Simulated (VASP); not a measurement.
# MnS (Fm-3m) in VASP: single point with PBE

Aim: the single point of MnS with PBE.

Everything below comes from runs of VASP 6.6.1. Logs are shortened: lines on timing, memory, paths and dates and some standing lists are left out, and cuts for length are marked.

## 1. The cell of the first run

It takes space group Fm-3m (No. 225, cubic). Conventional cell: a = 5.094 Å, b = 5.094 Å, c = 5.094 Å, α = 90.00°, β = 90.00°, γ = 90.00°. Within 3.4 Å of Mn (site symmetry m-3m) lie 6 S at 2.55 Å. Within 3.4 Å of S (site symmetry m-3m) lie 6 Mn at 2.55 Å.

## 2. Single point, PBE, collinear spin, antiferromagnetic start

Input file INCAR:

```
ALGO = Normal
EDIFF = 1E-6
ENCUT = 500
GGA = PE
GGA_COMPAT = False
ISIF = 2
ISMEAR = -1
ISPIN = 2
LASPH = True
LCHARG = False
LMAXMIX = 4
LORBIT = 11
LREAL = False
LWAVE = False
MAGMOM = 4.5 -4.5 0 0
NBANDS = 31
NELM = 200
PREC = Accurate
SIGMA = 0.0588
```

Input file KPOINTS:

```
Automatic mesh
0
Gamma
  5 5 4
  0.5 0.5 0
```

Input file POSCAR:

```
MnS
1.0
    2.5469051800      2.5469051800      0.0000000000
   -2.5469051800      2.5469051800      0.0000000000
    0.0000000000      0.0000000000      5.0938103500
Mn S
2 2
Direct
    0.0000000000      0.0000000000      0.0000000000
    0.5000000000      0.5000000000      0.5000000000
    0.0000000000      0.0000000000      0.5000000000
    0.5000000000      0.5000000000      0.0000000000
```

Potentials or basis: VASP PAW PBE potentials, release 64 (Mn_pv, S).

On the command line:

```bash
$ cat potpaw_PBE.64/Mn_pv/POTCAR potpaw_PBE.64/S/POTCAR > POTCAR
$ mpirun -np 1 vasp_std > vasp.out
```

OUTCAR:

```text
EDIFF = 1E-6
   ENCUT = 500
   GGA = PE
   ISIF = 2
   ISMEAR = -1
   ISPIN = 2
   LASPH = True
   LORBIT = 11
   LREAL = False
   NELM = 200
   PREC = Accurate

 ion  position               nearest neighbor table
   1  0.000  0.000  0.000-   3 2.55   3 2.55   4 2.55   4 2.55   4 2.55   4 2.55
   2  0.500  0.500  0.500-   4 2.55   4 2.55   3 2.55   3 2.55   3 2.55   3 2.55
   3  0.000  0.000  0.500-   1 2.55   1 2.55   2 2.55   2 2.55   2 2.55   2 2.55
   4  0.500  0.500  0.000-   2 2.55   2 2.55   1 2.55   1 2.55   1 2.55   1 2.55

  LATTYP: Found a simple tetragonal cell.
 ALAT       =     3.6018678476
 C/A-ratio  =     1.4142135596

  Lattice vectors:

 A1 = (   2.5469051800,   2.5469051800,   0.0000000000)
 A2 = (  -2.5469051800,   2.5469051800,   0.0000000000)
 A3 = (   0.0000000000,   0.0000000000,   5.0938103500)

Analysis of symmetry for initial positions (statically):
=====================================================================
 Subroutine PRICEL returns following result:

  LATTYP: Found a face centered cubic cell.
 ALAT       =     5.0938103550

  Lattice vectors:

 A1 = (   0.0000000000,  -2.5469051800,  -2.5469051750)
 A2 = (   2.5469051800,   0.0000000000,  -2.5469051750)
 A3 = (   2.5469051800,  -2.5469051800,  -0.0000000000)

   2 primitive cells build up your supercell.

 Routine SETGRP: Setting up the symmetry group for a
 simple tetragonal supercell.

 Subroutine GETGRP returns: Found 16 space group operations
 (whereof 16 operations were pure point group operations)
 out of a pool of 16 trial point group operations.

The static configuration has the point symmetry D_4h.

Analysis of symmetry for dynamics (positions and initial velocities):
=====================================================================
 Subroutine PRICEL returns following result:

  LATTYP: Found a face centered cubic cell.
 ALAT       =     5.0938103550

  Lattice vectors:

 A1 = (   0.0000000000,  -2.5469051800,  -2.5469051750)
 A2 = (   2.5469051800,   0.0000000000,  -2.5469051750)
 A3 = (   2.5469051800,  -2.5469051800,  -0.0000000000)

   2 primitive cells build up your supercell.

 Routine SETGRP: Setting up the symmetry group for a
 simple tetragonal supercell.

 Subroutine GETGRP returns: Found 16 space group operations
 (whereof 16 operations were pure point group operations)
 out of a pool of 16 trial point group operations.

The dynamic configuration has the point symmetry D_4h.

Analysis of structural, dynamic, and magnetic symmetry:
=====================================================================
 Subroutine PRICEL returns following result:

  LATTYP: Found a face centered cubic cell.
 ALAT       =     5.0938103550

  Lattice vectors:

 A1 = (   0.0000000000,  -2.5469051800,  -2.5469051750)
 A2 = (   2.5469051800,   0.0000000000,  -2.5469051750)
 A3 = (   2.5469051800,  -2.5469051800,  -0.0000000000)

   2 primitive cells build up your supercell.

 Routine SETGRP: Setting up the symmetry group for a
 simple tetragonal supercell.

 Subroutine GETGRP returns: Found 16 space group operations
 (whereof 16 operations were pure point group operations)
 out of a pool of 16 trial point group operations.

The overall configuration has the point symmetry D_4h.

 Subroutine INISYM returns: Found 16 space group operations
 (whereof 16 operations are pure point group operations),
 and found     2 'primitive' translations

----------------------------------------------------------------------------------------

                                     Primitive cell

  volume of cell :      33.0422

  direct lattice vectors                    reciprocal lattice vectors
     0.000000000 -2.546905180 -2.546905175    -0.196316692 -0.196316692 -0.196316692
     2.546905180  0.000000000 -2.546905175     0.196316692  0.196316692 -0.196316692
     2.546905180 -2.546905180 -0.000000000     0.196316692 -0.196316692  0.196316692

  length of vectors
     3.601867844  3.601867844  3.601867848     0.340030485  0.340030485  0.340030485

  position of ions in fractional coordinates (direct lattice)
     0.000000000  0.000000000  0.000000000
     0.500000000  0.500000000  0.500000000

  ion indices of the primitive-cell ions
   primitive index   ion index
                 1           1
                 2           3

----------------------------------------------------------------------------------------

 KPOINTS: Automatic mesh

Automatic generation of k-mesh.
 Grid dimensions read from file:
 generate k-points for:    5    5    4

 Generating k-lattice:

  Cartesian coordinates                     Fractional coordinates (reciprocal lattice)
     0.039263338  0.039263338  0.000000000     0.200000000  0.000000000  0.000000000
    -0.039263338  0.039263338  0.000000000     0.000000000  0.200000000  0.000000000
     0.000000000  0.000000000  0.049079173     0.000000000  0.000000000  0.250000000

  Length of vectors
     0.055526746  0.055526746  0.049079173

  Shift w.r.t. Gamma in fractional coordinates (k-lattice)
     0.500000000  0.500000000  0.000000000

 Subroutine IBZKPT returns following result:
 ===========================================

 Found     18 irreducible k-points:

 Following reciprocal coordinates:
            Coordinates               Weight
  0.100000  0.100000  0.000000      4.000000
  0.300000  0.100000  0.000000      8.000000
  0.500000  0.100000  0.000000      4.000000
  0.300000  0.300000  0.000000      4.000000
  0.500000  0.300000  0.000000      4.000000
  0.500000  0.500000  0.000000      1.000000
[... 10 lines left out ...]
  0.500000  0.300000  0.500000      4.000000
  0.500000  0.500000  0.500000      1.000000
   k-points           NKPTS =     18   k-points in BZ     NKDIM =     18   number of bands    NBANDS=     31
   number of dos      NEDOS =    301   number of ions     NIONS =      4
   total plane-waves  NPLWV =  31360
   dimension x,y,z NGX =    28 NGY =   28 NGZ =   40
   dimension x,y,z NGXF=    56 NGYF=   56 NGZF=   80
   ions per type =               2   2
   NGX,Y,Z   is equivalent  to a cutoff of  12.92, 12.92, 13.05 a.u.
   NGXF,Y,Z  is equivalent  to a cutoff of  25.85, 25.85, 26.11 a.u.
 SYSTEM =  unknown system
   PREC   = accura    normal or accurate (medium, high low for compatibility)
   ISTART =      0    job   : 0-new  1-cont  2-samecut
   ICHARG =      2    charge: 1-file 2-atom 10-const
   ISPIN  =      2    spin polarized calculation?
   LNONCOLLINEAR =      F non collinear calculations
   LSORBIT =      F    spin-orbit coupling
   LASPH  =      T    aspherical Exc in radial PAW
   ENCUT  =  500.0 eV  36.75 Ry    6.06 a.u.   6.57  6.57  9.29*2*pi/ulx,y,z
   NELM   =    200;   NELMIN=  2; NELMDL= -5     # of ELM steps
   EDIFF  = 0.1E-05   stopping-criterion for ELM
   LREAL  =      F    real-space projection
   EDIFFG = 0.1E-04   stopping-criterion for IOM
   NSW    =      0    number of steps for IOM
   IBRION =     -1    ionic relax: 0-MD 1-quasi-New 2-CG
   NFREE  =      0    steps in history (QN), initial steepest desc. (CG)
   ISIF   =      2    stress and relaxation
   ISYM   =      2    0-nonsym 1-usesym 2-fastsym
   POTIM  = 0.5000    time-step for ionic-motion
   TEBEG  =    0.0;   TEEND  =   0.0 temperature during run
   PSTRESS=    0.0 pullay stress
   NELECT =      38.0000    total number of electrons
   NUPDOWN=      -1.0000    fix difference up-down
   EMIN   =  10.00;   EMAX   =-10.00  energy-range for DOS
   EFERMI =   0.00;   METHOD = LEGACY
   ISMEAR =    -1;   SIGMA  =   0.06  broadening in eV -4-tet -1-fermi 0-gaus
   EFERMI_NEDOS =   21; number of points for ismear=-14 and -15
   IALGO  =     38    algorithm
   IMIX   =      4    mixing-type and parameters
     AMIX     =   0.40;   BMIX     =  1.00
     AMIX_MAG =   1.60;   BMIX_MAG =  1.00
  volume/ion in A,a.u.               =      16.52       111.49
  Fermi-wavevector in a.u.,A,eV,Ry     =   1.361350  2.572579 25.215336  1.853275
  Thomas-Fermi vector in A             =   2.487934
   LORBIT       =     11    0 simple, 1 ext, 2 COOP (PROOUT), +10 PAW based schemes
   GGA     = PE    functional components
   LHFCALC =     F    Hartree Fock is set to
   AEXX    =    0.0000 exact exchange contribution
   IVDW    =     0    specifies the selected vdW correction
   LEPSILON=     F    determine dielectric tensor
   LRPA    =     F    only Hartree local field effects (RPA)
 spin polarized calculation
  energy-cutoff  :      500.00
  volume of cell :       66.08
 maximum number of plane-waves:      1696
 NGX is ok and might be reduce to    28

 number of electron      37.9999987 magnetization       0.0000000

 number of electron      37.9999987 magnetization      -0.0000000

 Free energy of the ion-electron system (eV)
  ---------------------------------------------------
  ext. energy  EPLUGINS =         0.00000000
  ---------------------------------------------------
  free energy    TOTEN  =       -28.24480859 eV

  energy without entropy =      -28.23150316  energy(sigma->0) =      -28.23815588

 E-fermi :   7.5230     XC(G=0): -10.9780

 val. band max:        7.4471177051   @ k =   0.5000   0.1000   0.0000
 cond. band min:       7.5261581880   @ k =   0.3000   0.3000   0.5000
 fundamental gap:      0.0790404829
 Fermi energy:         7.5229854428

 spin component 1

 k-point     1 :       0.1000    0.1000    0.0000
  band No.  band energies     occupation
      1     -43.3382      1.00000
      2     -43.1474      1.00000
      3     -43.1474      1.00000
      4     -38.9446      1.00000
      5     -38.8156      1.00000
      6     -38.8156      1.00000
[... 23 lines left out ...]
     30      16.6366      0.00000
     31      17.0107      0.00000

 k-point     2 :       0.3000    0.1000    0.0000
  band No.  band energies     occupation
      1     -43.3380      1.00000
      2     -43.1507      1.00000
      3     -43.1471      1.00000
      4     -38.9443      1.00000
      5     -38.8201      1.00000
      6     -38.8151      1.00000
[... 536 lines left out ...]
 k-point    18 :       0.5000    0.5000    0.5000
  band No.  band energies     occupation
      1     -43.3376      1.00000
      2     -43.1521      1.00000
      3     -43.1521      1.00000
      4     -38.9439      1.00000
      5     -38.8218      1.00000
      6     -38.8218      1.00000
[... 23 lines left out ...]
     30      15.2449      0.00000
     31      15.2455      0.00000
 Fermi energy:         7.5229854428

 spin component 2

 k-point     1 :       0.1000    0.1000    0.0000
  band No.  band energies     occupation
      1     -43.3382      1.00000
      2     -43.1474      1.00000
      3     -43.1474      1.00000
      4     -38.9446      1.00000
      5     -38.8156      1.00000
      6     -38.8156      1.00000
[... 23 lines left out ...]
     30      16.6366      0.00000
     31      17.0107      0.00000

 k-point     2 :       0.3000    0.1000    0.0000
  band No.  band energies     occupation
      1     -43.3380      1.00000
      2     -43.1507      1.00000
      3     -43.1471      1.00000
      4     -38.9443      1.00000
      5     -38.8201      1.00000
      6     -38.8151      1.00000
[... 536 lines left out ...]
 k-point    18 :       0.5000    0.5000    0.5000
  band No.  band energies     occupation
      1     -43.3376      1.00000
      2     -43.1521      1.00000
      3     -43.1521      1.00000
      4     -38.9439      1.00000
      5     -38.8218      1.00000
      6     -38.8218      1.00000
[... 23 lines left out ...]
     30      15.2449      0.00000
     31      15.2450      0.00000

------------------------ aborting loop because EDIFF is reached ----------------------------------------

  FORCE on cell =-STRESS in cart. coord.  units (eV):
  Direction    XX          YY          ZZ          XY          YZ          ZX
  --------------------------------------------------------------------------------------
  -------------------------------------------------------------------------------------
  Total        0.3501518      0.3501518     -0.4897571      0.0000000      0.0000000      0.0000000
  in kB        8.4892363      8.4892363    -11.8738902      0.0000000      0.0000000      0.0000000
  external PRESSURE =       1.7015275 kB  Pullay stress =       0.0000000 kB

 VOLUME and BASIS-vectors are now :
 -----------------------------------------------------------------------------
  energy-cutoff  :      500.00
  volume of cell :       66.08
      direct lattice vectors                 reciprocal lattice vectors
     2.546905180  2.546905180  0.000000000     0.196316692  0.196316692  0.000000000
    -2.546905180  2.546905180  0.000000000    -0.196316692  0.196316692  0.000000000
     0.000000000  0.000000000  5.093810350     0.000000000  0.000000000  0.196316692

 POSITION                                       TOTAL-FORCE (eV/Angst)
 -----------------------------------------------------------------------------------
      0.00000      0.00000      0.00000        -0.000000      0.000000     -0.000000
      0.00000      2.54691      2.54691         0.000000     -0.000000      0.000000
      0.00000      0.00000      2.54691        -0.000000      0.000000     -0.000000
      0.00000      2.54691      0.00000        -0.000000      0.000000     -0.000000
 -----------------------------------------------------------------------------------
    total drift:                               -0.000000      0.000000      0.000000

  FREE ENERGIE OF THE ION-ELECTRON SYSTEM (eV)
  ---------------------------------------------------
  free  energy   TOTEN  =       -28.2448085913 eV

  energy  without entropy=      -28.2315031624  energy(sigma->0) =      -28.23815588

 total charge

# of ion       s       p       d       tot
------------------------------------------
    1        0.227   6.183   4.961  11.371
    2        0.227   6.183   4.961  11.371
    3        1.326   2.417   0.000   3.743
    4        1.326   2.417   0.000   3.743
--------------------------------------------------
tot          3.106  17.199   9.922  30.227

 magnetization (x)

# of ion       s       p       d       tot
------------------------------------------
    1        0.040   0.037   4.011   4.089
    2       -0.040  -0.037  -4.011  -4.089
    3       -0.009  -0.032   0.000  -0.041
    4        0.009   0.032   0.000   0.041
--------------------------------------------------
tot          0.000   0.000  -0.000  -0.000
```

Run time: 67 s. Hardware: 1 thread of Intel Xeon 8481C, shared host; peak memory 0.22 GiB.

Results:

```
Free energy                                           : -28.2448 eV
Pressure                                              : 0.2 GPa
Band gap on the k mesh                                : zero (filled and empty bands overlap)
Net moment                                            : 0.00 μB per cell
Site moments                                          : Mn +4.09, -4.09; S -0.04, +0.04 μB
Valence electrons inside the program's atomic spheres : Mn 11.37; S 3.74
```

Caveat: the antiferromagnetic order is the one typed at the start, and another may lie lower; semilocal functionals often make such compounds metallic where correlation or magnetic order opens a gap, which also shifts bond lengths.

The gap in the log of VASP goes by the Fermi energy; the results here count the filled bands.